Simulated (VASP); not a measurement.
# SnSe2 (P-3m1) in VASP: settings compared, part 2 of 2

VASP 6.6.1.

## 5. Single point, PBEsol

File INCAR:

```
ALGO = Normal
EDIFF = 1E-6
ENCUT = 500
GGA = PS
GGA_COMPAT = False
ISIF = 2
ISMEAR = 0
LASPH = True
LCHARG = False
LREAL = False
LWAVE = False
NBANDS = 20
NELM = 120
PREC = Accurate
SIGMA = 0.01
```

File KPOINTS:

```
k-points
0
Gamma
  6 6 2
```

File POSCAR:

```
SnSe2
1.0
    3.8251493193      0.0000000000      0.0000000000
   -1.9125746596      3.3126764838      0.0000000000
    0.0000000000      0.0000000000      6.2270792392
Sn Se
1 2
Direct
    0.0000000000      0.0000000000      0.0000000000
    0.3333333333      0.6666666667      0.2530782152
    0.6666666667      0.3333333333      0.7469217848
```

Potentials or basis: VASP PAW PBE potentials, release 64 (Sn_d, Se).

Run with:

```sh
> cat potpaw_PBE.64/Sn_d/POTCAR potpaw_PBE.64/Se/POTCAR > POTCAR
> mpirun -np 1 vasp_std > vasp.out
```

OUTCAR:

```text
EDIFF = 1E-6
   ENCUT = 500
   GGA = PS
   ISIF = 2
   ISMEAR = 0
   LASPH = True
   LREAL = False
   NELM = 120
   PREC = Accurate

 ion  position               nearest neighbor table
   1  0.000  0.000  0.000-   2 2.71   3 2.71   2 2.71   3 2.71   3 2.71   2 2.71
   2  0.333  0.667  0.253-   1 2.71   1 2.71   1 2.71
   3  0.667  0.333  0.747-   1 2.71   1 2.71   1 2.71

  LATTYP: Found a hexagonal cell.
[... 504 lines left out ...]
------------------------ aborting loop because EDIFF is reached ----------------------------------------

  FORCE on cell =-STRESS in cart. coord.  units (eV):
  Direction    XX          YY          ZZ          XY          YZ          ZX
  --------------------------------------------------------------------------------------
  -------------------------------------------------------------------------------------
  Total        0.0374729      0.0374729      0.0914230      0.0000000      0.0000000     -0.0000000
  in kB        0.7608792      0.7608792      1.8563259      0.0000000      0.0000000     -0.0000000
  external PRESSURE =       1.1260281 kB  Pullay stress =       0.0000000 kB

 VOLUME and BASIS-vectors are now :
 -----------------------------------------------------------------------------
  energy-cutoff  :      500.00
  volume of cell :       78.91
      direct lattice vectors                 reciprocal lattice vectors
     3.825149319  0.000000000  0.000000000     0.261427703  0.150935355  0.000000000
    -1.912574660  3.312676484  0.000000000     0.000000000  0.301870709  0.000000000
     0.000000000  0.000000000  6.227079239     0.000000000  0.000000000  0.160588931

 POSITION                                       TOTAL-FORCE (eV/Angst)
 -----------------------------------------------------------------------------------
      0.00000      0.00000      0.00000         0.000000      0.000000      0.000000
     -0.00000      2.20845      1.57594         0.000000      0.000000      0.092915
      1.91257      1.10423      4.65114        -0.000000      0.000000     -0.092915
 -----------------------------------------------------------------------------------
    total drift:                                0.000000     -0.000000      0.000000

  FREE ENERGIE OF THE ION-ELECTRON SYSTEM (eV)
  ---------------------------------------------------
  free  energy   TOTEN  =       -12.9768227630 eV

  energy  without entropy=      -12.9768227630  energy(sigma->0) =      -12.97682276
```

OSZICAR:

```text
N       E                     dE             d eps       ncg     rms          rms(c)
DAV:   1     0.205564057422E+03    0.20556E+03   -0.11766E+04   572   0.143E+03
DAV:   2     0.117212893569E+02   -0.19384E+03   -0.18676E+03   576   0.397E+02
DAV:   3    -0.124026089857E+02   -0.24124E+02   -0.23704E+02   724   0.116E+02
DAV:   4    -0.132274253408E+02   -0.82482E+00   -0.82312E+00   668   0.226E+01
DAV:   5    -0.132466759024E+02   -0.19251E-01   -0.19249E-01   752   0.369E+00    0.492E+00
DAV:   6    -0.130049148982E+02    0.24176E+00   -0.46530E-01   844   0.748E+00    0.311E+00
DAV:   7    -0.129786914053E+02    0.26223E-01   -0.13971E-01   680   0.257E+00    0.897E-01
DAV:   8    -0.129767487104E+02    0.19427E-02   -0.11043E-02   720   0.992E-01    0.256E-01
DAV:   9    -0.129768078915E+02   -0.59181E-04   -0.11588E-03   628   0.253E-01    0.756E-02
DAV:  10    -0.129768093204E+02   -0.14288E-05   -0.91922E-05   720   0.619E-02    0.281E-02
DAV:  11    -0.129768226042E+02   -0.13284E-04   -0.21700E-05   644   0.258E-02    0.563E-03
DAV:  12    -0.129768227630E+02   -0.15883E-06   -0.11723E-06   504   0.820E-03
   1 F= -.12976823E+02 E0= -.12976823E+02  d E =-.477215E-33
```

stdout:

```text
POSCAR found type information on POSCAR SnSe
 POSCAR found :  2 types and       3 ions
 scaLAPACK will be used
 -----------------------------------------------------------------------------
|                                                                             |
|                                                                             |
|     You enforced a specific xc type in the INCAR file but a different       |
|     I HOPE YOU KNOW WHAT YOU ARE DOING!                                     |
|                                                                             |
 -----------------------------------------------------------------------------

 LDA part: xc-table for (Slater+PW92), standard interpolation
 POSCAR, INCAR and KPOINTS ok, starting setup
 FFT: planning ... GRIDC
 FFT: planning ... GRID_SOFT
 FFT: planning ... GRID
 WAVECAR not read
 entering main loop
```

It took 27 s on 1 thread of Intel Xeon 8481C, shared host; peak memory 0.19 GiB.

What came out:

| Quantity | Value |
| --- | --- |
| Free energy | -12.9768 eV |
| Pressure | 0.1 GPa |
| Largest force | 0.093 eV/Å |
| Band gap on the k mesh | 0.72 eV (least direct gap 1.03 eV) |

Forces on the atoms (eV/Å):
```
Sn   0.000  0.000  0.000
Se   0.000  0.000  0.093
Se   0.000  0.000 -0.093
```

Levels at points of the mesh, in eV from the valence-band top:
```
           k point  band 11  band 12  band 13  band 14  band 15  band 16
(0.00, 0.00, 0.00)    -0.25    -0.25    -0.07     0.96     3.00     4.64
(0.50, 0.00, 0.00)    -2.45    -1.24    -0.22     1.14     3.69     5.30
(0.00, 0.00, 0.50)    -0.62    -0.09    -0.09     2.44     2.91     4.38
(0.50, 0.00, 0.50)    -1.97    -0.80    -0.62     0.72     4.10     4.68
```

Caveat: the k points lie up to 0.50 Å⁻¹ apart; semilocal functionals underestimate gaps, and a narrow one can read as zero; the PAW data sets were made with another functional, which shifts forces and pressure a little; spin-orbit coupling is left out, which moves the levels of the heavy elements; this functional lacks dispersion, which binds layers or chains, so the pressure and a relaxed spacing across them are unreliable. A k mesh can miss the band edges.

## 6. The runs side by side

| level | potentials or basis | k mesh | gap on the mesh (eV) | pressure (GPa) | largest force (eV/Å) |
| --- | --- | --- | --- | --- | --- |
| PBE | VASP PAW PBE potentials, release 64 (Sn_d, Se) | 6 × 6 × 4 | 0.79 | 3.0 | 0.26 |
| LDA | VASP PAW LDA potentials, release 64 (Sn_d, Se) | 6 × 6 × 2 | 0.67 | -1.5 | 0.01 |
| PBEsol | VASP PAW PBE potentials, release 64 (Sn_d, Se) | 6 × 6 × 2 | 0.72 | 0.1 | 0.09 |

Alike in all rows: task single point; no spin polarisation; cell as given; cutoff (eV) 500; smearing gaussian 0.01 eV.

Caveats: some runs use coarse meshes; semilocal functionals underestimate gaps, and a narrow one can read as zero; spin-orbit coupling is left out, which moves the levels of the heavy elements; this functional lacks dispersion, which binds layers or chains, so the pressure and a relaxed spacing across them are unreliable (at least some runs); the cell stands under pressure (at least some runs); the PAW data sets were made with another functional, which shifts forces and pressure a little (at least some runs).

Total energies depend on the potentials used, so only differences within one code and one set of settings carry meaning.
